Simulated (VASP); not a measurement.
Wanted: the native input for a VASP 6.6.1 run.

```
Task                   : single point
Functional             : PBE
Potentials or basis    : VASP PAW PBE potentials, release 64 (Ta_pv, Br)
Cutoff                 : 500 eV
k mesh                 : 8 × 8 × 8
Occupations            : gaussian, width 0.1 eV
Spin                   : no spin polarisation
Dipole correction      : no
Further INCAR settings : ALGO = Normal; EDIFF = 1e-06; NBANDS = 34
```

The structure of Ta4Br lies in POSCAR:

```
Ta4Br
1.0
    4.6829217078      0.0000000000      0.0000000000
    0.0000000000      4.6829217078      0.0000000000
    0.0000000000      0.0000000000      4.6829217078
Ta Br
4 1
Direct
    0.0000000000      0.5000000000      0.5000000000
    0.5000000000      0.5000000000      0.0000000000
    0.5000000000      0.0000000000      0.5000000000
    0.0000000000      0.0000000000      0.0000000000
    0.5000000000      0.5000000000      0.5000000000
```

These files were run (other wordings do the same):

INCAR

```
  ALGO = Normal
  EDIFF = 1E-6
  ENCUT = 500
  GGA = PE
  GGA_COMPAT = False
  ISIF = 2
  ISMEAR = 0
  LASPH = True
  LCHARG = False
  LREAL = False
  LWAVE = False
  NBANDS = 34
  NELM = 120
  PREC = Accurate
  SIGMA = 0.1
```

KPOINTS

```
k-points
0
Gamma
  8 8 8
```

Potentials or basis: VASP PAW PBE potentials, release 64 (Ta_pv, Br).

Launch:

```bash
$ cat potpaw_PBE.64/Ta_pv/POTCAR potpaw_PBE.64/Br/POTCAR > POTCAR
$ mpirun -np 1 vasp_std > vasp.out
```

It gave:

- Pressure: 0.2 GPa
- Band gap on the k mesh: zero (an odd number of electrons rules out a gap without spin polarisation)

Caveat: spin-orbit coupling is left out, which moves the levels of the heavy elements.

Run time: 49 s on 1 thread of Intel Xeon 8481C (shared host), peak memory 0.26 GiB.
